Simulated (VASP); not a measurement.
# Zn3Cd13Ge16P32 (P1) in VASP: further runs

The runs below take Zn3Cd13Ge16P32 through single point, with PBEsol, HSE06.

Everything below comes from runs of VASP 6.6.1. Logs are shortened: lines on timing, memory, paths and dates and some standing lists are left out, and cuts for length are marked.

## Step 1: The cell of the first run

The typed cell holds 64 atoms: a = 11.317 Å, b = 11.317 Å, c = 10.813 Å, α = 90.00°, β = 90.00°, γ = 90.01°.

## Step 2: Single point, PBEsol

INCAR reads:

```
  PREC = Accurate
  ENCUT = 520
  EDIFF = 1E-6
  ISMEAR = -1
  SIGMA = 0.05
  LREAL = Auto
  LASPH = True
  NELM = 60
  ALGO = Normal
  ISIF = 2
  LWAVE = False
  LCHARG = False
  GGA = PS
  NBANDS = 326
  ISYM = 0
  LUSENCCL = False
```

KPOINTS reads:

```
Automatic mesh
0
Gamma
  1 1 1
  0.25 0.25 0.25
```

POSCAR reads:

```
Zn3Cd13Ge16P32
1.0
   11.3169580000     -0.0006030000     -0.0002130000
   -0.0006030000     11.3169580000     -0.0002130000
   -0.0002010000     -0.0002010000     10.8132970000
Cd Zn Ge P
13 3 16 32
Direct
    0.9961310000      0.0054530000      0.9961960000
    0.9992930000      0.4992170000      0.0010030000
    0.4967890000      0.9999520000      0.9978800000
    0.5007350000      0.5025020000      0.9994710000
    0.0009620000      0.2528720000      0.2486390000
    0.5031390000      0.7511710000      0.2500900000
    0.2527080000      0.0011330000      0.7494640000
    0.2466360000      0.4975900000      0.7471390000
    0.7501280000      0.9984900000      0.7499560000
    0.7501450000      0.5000310000      0.7502990000
    0.2486410000      0.2490600000      0.5019250000
    0.2495510000      0.7506690000      0.4996080000
    0.7522250000      0.2507930000      0.5008410000
    0.0018400000      0.7523450000      0.2498580000
    0.4968450000      0.2483390000      0.2491860000
    0.7532350000      0.7482350000      0.5035450000
    0.0009710000      0.9998410000      0.5010520000
    0.0003740000      0.4992120000      0.4983570000
    0.4985120000      0.9990740000      0.4981690000
    0.4990460000      0.5000520000      0.5026770000
    0.2515430000      0.9998610000      0.2491910000
    0.2508140000      0.4970170000      0.2502560000
    0.7483690000      0.9988900000      0.2473920000
    0.7529280000      0.5002190000      0.2522360000
    0.2520440000      0.2508990000      0.9999630000
    0.2488790000      0.7462850000      0.0031690000
    0.7506920000      0.2498870000      0.0016730000
    0.7514650000      0.7516590000      0.0005510000
    0.0001900000      0.2510980000      0.7490680000
    0.0016270000      0.7508050000      0.7497440000
    0.4999850000      0.2454420000      0.7477940000
    0.5027520000      0.7491340000      0.7458810000
    0.1348180000      0.1248870000      0.1268230000
    0.1410680000      0.6249370000      0.1237540000
    0.6356320000      0.1245330000      0.1266000000
    0.6353270000      0.6247960000      0.1242590000
    0.1120760000      0.1269820000      0.6262360000
    0.1119190000      0.6240510000      0.6228310000
    0.6118470000      0.1212830000      0.6223910000
    0.6146540000      0.6234220000      0.6234160000
    0.3603450000      0.3774120000      0.1260770000
    0.3625160000      0.8729320000      0.1220180000
    0.8597120000      0.3768220000      0.1285800000
    0.8644400000      0.8744880000      0.1248530000
    0.3769150000      0.1093040000      0.3749390000
    0.3746140000      0.6097400000      0.3756500000
    0.8746630000      0.1136680000      0.3762340000
    0.8735080000      0.6143550000      0.3755840000
    0.1220380000      0.3875820000      0.3731710000
    0.1232930000      0.8852830000      0.3763500000
    0.6218930000      0.3843150000      0.3743970000
    0.6273740000      0.8860000000      0.3731280000
    0.1288320000      0.3653570000      0.8733020000
    0.1253150000      0.8629880000      0.8749580000
    0.6243010000      0.3612630000      0.8746650000
    0.6215870000      0.8629400000      0.8730100000
    0.3857990000      0.3715770000      0.6254900000
    0.3871830000      0.8774200000      0.6228780000
    0.8876480000      0.3752030000      0.6257870000
    0.8901750000      0.8745970000      0.6235490000
    0.3744230000      0.1380540000      0.8716970000
    0.3759980000      0.6368820000      0.8760500000
    0.8742240000      0.1362970000      0.8741910000
    0.8765900000      0.6359460000      0.8752260000
```

Potentials or basis: VASP PAW PBE potentials, release 64 (Cd, Zn, Ge_d, P).

Run with:

```
$ cat potpaw_PBE.64/Cd/POTCAR potpaw_PBE.64/Zn/POTCAR potpaw_PBE.64/Ge_d/POTCAR potpaw_PBE.64/P/POTCAR > POTCAR
$ mpirun -np 1 vasp_std > vasp.out
```

OUTCAR:

```text
PREC = Accurate
   ENCUT = 520
   EDIFF = 1E-6
   ISMEAR = -1
   LREAL = Auto
   LASPH = True
   NELM = 60
   ISIF = 2
   GGA = PS
   ISYM = 0

 ion  position               nearest neighbor table
   1  0.996  0.005  0.996-  63 2.42  33 2.51  44 2.52  54 2.54
   2  0.999  0.499  0.001-  64 2.48  43 2.51  53 2.52  34 2.52
   3  0.497  1.000  0.998-  42 2.49  61 2.49  56 2.49  35 2.53
   4  0.501  0.503  0.999-  36 2.46  62 2.47  55 2.52  41 2.53
   5  0.001  0.253  0.249-  49 2.45  33 2.48  43 2.49  47 2.54
   6  0.503  0.751  0.250-  52 2.46  36 2.48  42 2.52  46 2.55
[... 56 lines left out ...]
  63  0.874  0.136  0.874-  27 2.35  29 2.36   1 2.42   9 2.49
  64  0.877  0.636  0.875-  30 2.35  28 2.36   2 2.48  10 2.50

IMPORTANT INFORMATION: All symmetrisations will be switched off!
NOSYMM: (Re-)initialisation of all symmetry stuff for point group C_1.

----------------------------------------------------------------------------------------

                                     Primitive cell

  volume of cell :    1384.8972

  direct lattice vectors                    reciprocal lattice vectors
    11.316958000 -0.000603000 -0.000213000     0.088362968  0.000004708  0.000001643
    -0.000603000 11.316958000 -0.000213000     0.000004708  0.088362968  0.000001643
    -0.000201000 -0.000201000 10.813297000     0.000001741  0.000001741  0.092478732

  length of vectors
    11.316958018 11.316958018 10.813297004     0.088362969  0.088362969  0.092478733

  position of ions in fractional coordinates (direct lattice)
     0.996131000  0.005453000  0.996196000
     0.999293000  0.499217000  0.001003000
     0.496789000  0.999952000  0.997880000
     0.500735000  0.502502000  0.999471000
     0.000962000  0.252872000  0.248639000
     0.503139000  0.751171000  0.250090000
[... 56 lines left out ...]
     0.874224000  0.136297000  0.874191000
     0.876590000  0.635946000  0.875226000

  ion indices of the primitive-cell ions
   primitive index   ion index
                 1           1
                 2           2
                 3           3
                 4           4
                 5           5
                 6           6
[... 56 lines left out ...]
                63          63
                64          64

----------------------------------------------------------------------------------------

 KPOINTS: Automatic mesh

Automatic generation of k-mesh.
 Grid dimensions read from file:
 generate k-points for:    1    1    1

 Generating k-lattice:

  Cartesian coordinates                     Fractional coordinates (reciprocal lattice)
     0.088362968  0.000004708  0.000001643     1.000000000 -0.000000000 -0.000000000
     0.000004708  0.088362968  0.000001643    -0.000000000  1.000000000 -0.000000000
     0.000001741  0.000001741  0.092478732    -0.000000000 -0.000000000  1.000000000

  Length of vectors
     0.088362969  0.088362969  0.092478733

  Shift w.r.t. Gamma in fractional coordinates (k-lattice)
     0.250000000  0.250000000  0.250000000

 Subroutine IBZKPT returns following result:
 ===========================================

 Found      1 irreducible k-points:

 Following reciprocal coordinates:
            Coordinates               Weight
  0.250000  0.250000  0.250000      2.000000
   k-points           NKPTS =      1   k-points in BZ     NKDIM =      1   number of bands    NBANDS=    326
   number of dos      NEDOS =    301   number of ions     NIONS =     64
   total plane-waves  NPLWV = 564480
   dimension x,y,z NGX =    84 NGY =   84 NGZ =   80
   dimension x,y,z NGXF=   168 NGYF=  168 NGZF=  160
   ions per type =              13   3  16  32
   NGX,Y,Z   is equivalent  to a cutoff of  12.34, 12.34, 12.30 a.u.
   NGXF,Y,Z  is equivalent  to a cutoff of  24.68, 24.68, 24.60 a.u.
 SYSTEM =  unknown system
   PREC   = accura    normal or accurate (medium, high low for compatibility)
   ISTART =      0    job   : 0-new  1-cont  2-samecut
   ICHARG =      2    charge: 1-file 2-atom 10-const
   ISPIN  =      1    spin polarized calculation?
   LNONCOLLINEAR =      F non collinear calculations
   LSORBIT =      F    spin-orbit coupling
   LASPH  =      T    aspherical Exc in radial PAW
   ENCUT  =  520.0 eV  38.22 Ry    6.18 a.u.  21.04 21.04 20.11*2*pi/ulx,y,z
   NELM   =     60;   NELMIN=  2; NELMDL= -5     # of ELM steps
   EDIFF  = 0.1E-05   stopping-criterion for ELM
   LREAL  =      T    real-space projection
   EDIFFG = 0.1E-04   stopping-criterion for IOM
   NSW    =      0    number of steps for IOM
   IBRION =     -1    ionic relax: 0-MD 1-quasi-New 2-CG
   NFREE  =      0    steps in history (QN), initial steepest desc. (CG)
   ISIF   =      2    stress and relaxation
   ISYM   =      0    0-nonsym 1-usesym 2-fastsym
   POTIM  = 0.5000    time-step for ionic-motion
   TEBEG  =    0.0;   TEEND  =   0.0 temperature during run
   PSTRESS=    0.0 pullay stress
   NELECT =     576.0000    total number of electrons
   NUPDOWN=      -1.0000    fix difference up-down
   EMIN   =  10.00;   EMAX   =-10.00  energy-range for DOS
   EFERMI =   0.00;   METHOD = LEGACY
   ISMEAR =    -1;   SIGMA  =   0.05  broadening in eV -4-tet -1-fermi 0-gaus
   EFERMI_NEDOS =   21; number of points for ismear=-14 and -15
   IALGO  =     38    algorithm
   IMIX   =      4    mixing-type and parameters
     AMIX     =   0.40;   BMIX     =  1.00
     AMIX_MAG =   1.60;   BMIX_MAG =  1.00
  volume/ion in A,a.u.               =      21.64       146.03
  Fermi-wavevector in a.u.,A,eV,Ry     =   1.222015  2.309273 20.317856  1.493320
  Thomas-Fermi vector in A             =   2.357177
   LORBIT       =      0    0 simple, 1 ext, 2 COOP (PROOUT), +10 PAW based schemes
   GGA     = PS    functional components
   LHFCALC =     F    Hartree Fock is set to
   AEXX    =    0.0000 exact exchange contribution
   IVDW    =     0    specifies the selected vdW correction
   LEPSILON=     F    determine dielectric tensor
   LRPA    =     F    only Hartree local field effects (RPA)
 non-spin polarized calculation
  energy-cutoff  :      520.00
  volume of cell :     1384.90
 maximum number of plane-waves:     37290
 NGX is ok and might be reduce to    84
   NGX = 43   NGY = 43   NGZ = 41

 number of electron     575.9999854 magnetization

 Free energy of the ion-electron system (eV)
  ---------------------------------------------------
  ext. energy  EPLUGINS =         0.00000000
  ---------------------------------------------------
  free energy    TOTEN  =      -289.45110510 eV

  energy without entropy =     -289.45110310  energy(sigma->0) =     -289.45110410

 E-fermi :   4.4446     XC(G=0):  -9.9254

 val. band max:        3.7310867896   @ k =   0.2500   0.2500   0.2500
 cond. band min:       5.1569106264   @ k =   0.2500   0.2500   0.2500
 fundamental gap:      1.4258238368
 Fermi energy:         4.4446340104

 k-point     1 :       0.2500    0.2500    0.2500
  band No.  band energies     occupation
      1     -20.8990      2.00000
      2     -20.8987      2.00000
      3     -20.8959      2.00000
      4     -20.8955      2.00000
      5     -20.8938      2.00000
      6     -20.8924      2.00000
[... 292 lines left out ...]
    299       5.8035      0.00000
    300       5.8230      0.00000
 [bands above 300 left out]

------------------------ aborting loop because EDIFF is reached ----------------------------------------

  FORCE on cell =-STRESS in cart. coord.  units (eV):
  Direction    XX          YY          ZZ          XY          YZ          ZX
  --------------------------------------------------------------------------------------
  -------------------------------------------------------------------------------------
  Total        4.7088913      4.3688626      5.1648662     -5.1035271     -3.7193907     -4.1116501
  in kB        5.4476815      5.0543049      5.9751955     -5.9042328     -4.3029356     -4.7567375
  external PRESSURE =       5.4923940 kB  Pullay stress =       0.0000000 kB

 VOLUME and BASIS-vectors are now :
 -----------------------------------------------------------------------------
  energy-cutoff  :      520.00
  volume of cell :     1384.90
      direct lattice vectors                 reciprocal lattice vectors
    11.316958000 -0.000603000 -0.000213000     0.088362968  0.000004708  0.000001643
    -0.000603000 11.316958000 -0.000213000     0.000004708  0.088362968  0.000001643
    -0.000201000 -0.000201000 10.813297000     0.000001741  0.000001741  0.092478732

 POSITION                                       TOTAL-FORCE (eV/Angst)
 -----------------------------------------------------------------------------------
     11.27297      0.06091     10.77195         0.436489     -0.505757      0.321563
     11.30866      5.64902      0.01053         0.142505     -0.040954      0.101011
      5.62134     11.31591     10.79005         0.135425      0.140437      0.091146
      5.66629      5.68629     10.80736        -0.005933     -0.330479      0.045535
      0.01068      2.86169      2.68855        -0.271634     -0.252443      0.123849
      5.69350      8.50062      2.70403        -0.317538     -0.135272      0.092124
[... 56 lines left out ...]
      9.89330      1.54176      9.45267        -0.242455      0.804512     -0.273975
      9.91977      7.19627      9.46376        -0.164394      0.593228     -0.068039
 -----------------------------------------------------------------------------------
    total drift:                                0.002455     -0.008780     -0.002748

  FREE ENERGIE OF THE ION-ELECTRON SYSTEM (eV)
  ---------------------------------------------------
  free  energy   TOTEN  =      -289.4511051036 eV

  energy  without entropy=     -289.4511030980  energy(sigma->0) =     -289.45110410
```

It took 2.3 min on 1 × NVIDIA H100 80GB with 1 thread of AMD EPYC 7R13 (Zen 3), shared host; peak memory 1.9 GiB.

What came out:

```
Free energy            : -289.4511 eV
Pressure               : 0.5 GPa
Largest force          : 1.411 eV/Å
Band gap on the k mesh : 1.43 eV
```

Forces in eV/Å, atoms in the order of the input:
```
Cd   0.436 -0.506  0.322
Cd   0.143 -0.041  0.101
Cd   0.135  0.140  0.091
Cd  -0.006 -0.330  0.046
Cd  -0.272 -0.252  0.124
Cd  -0.318 -0.135  0.092
Cd  -0.306 -0.122  0.042
Cd   0.513  0.472 -0.002
Cd  -0.013 -0.082 -0.089
Cd   0.034 -0.044  0.153
Cd   0.082  0.036 -0.375
Cd   0.129 -0.135  0.028
Cd  -0.286 -0.002  0.013
Zn  -0.048 -0.134  0.016
Zn   0.052  0.103  0.072
Zn  -0.092  0.153 -0.165
Ge  -0.015  0.295 -0.258
Ge  -0.158  0.246  0.115
Ge   0.631 -0.217 -0.105
Ge   0.041 -0.369 -0.308
Ge  -0.242 -0.262 -0.019
Ge  -0.214  0.524  0.292
Ge   0.467  0.234  0.379
Ge  -0.938  0.244  0.045
Ge  -0.266 -0.111  0.076
Ge   0.374  0.631 -0.730
Ge  -0.176  0.073 -0.041
Ge  -0.229 -0.207 -0.182
Ge   0.095  0.178  0.367
Ge   0.030 -0.165  0.060
Ge   0.298  0.443  0.008
Ge  -0.412  0.112  0.217
P    0.692  0.029 -0.354
P   -0.952  0.048  1.040
P   -0.393  0.556  0.178
P    0.885 -0.055  0.104
P   -0.322 -0.445 -0.066
P   -0.308  0.054  0.066
P   -0.180  0.142  0.015
P    0.269  0.592 -0.513
P    0.812 -1.002  0.176
P   -0.378  0.048  0.311
P    0.076 -0.331 -0.461
P    0.290 -0.412  0.444
P    0.028  0.767 -0.650
P    0.010 -0.018 -0.109
P    0.019 -0.610 -0.324
P    0.299  0.847  0.058
P    0.379  0.170  0.168
P   -0.289  0.009 -0.832
P   -0.330 -0.052 -0.473
P    0.393 -0.291  0.960
P   -0.651 -0.842  0.349
P    0.044 -0.324  0.142
P   -0.118 -0.457 -0.053
P    0.388 -0.422  0.193
P    0.559  0.239 -0.010
P    0.317 -0.488  0.122
P    0.295  0.100 -0.123
P   -0.616 -0.599 -0.267
P   -0.055  0.262  0.403
P   -0.227  0.319 -0.538
P   -0.242  0.805 -0.274
P   -0.164  0.593 -0.068
```

Levels at points of the mesh, in eV from the valence-band top:
| k point | band 285 | band 286 | band 287 | band 288 | band 289 | band 290 | band 291 | band 292 |
| --- | --- | --- | --- | --- | --- | --- | --- | --- |
| (0.25, 0.25, 0.25) | -0.33 | -0.27 | -0.18 | 0.00 | 1.43 | 1.73 | 1.75 | 1.80 |

Caveat: the k points lie up to 0.58 Å⁻¹ apart; the PAW data sets were made with another functional, which shifts forces and pressure a little; a shifted mesh leaves out Γ, where band edges can lie.

[end of part 1 of 2]
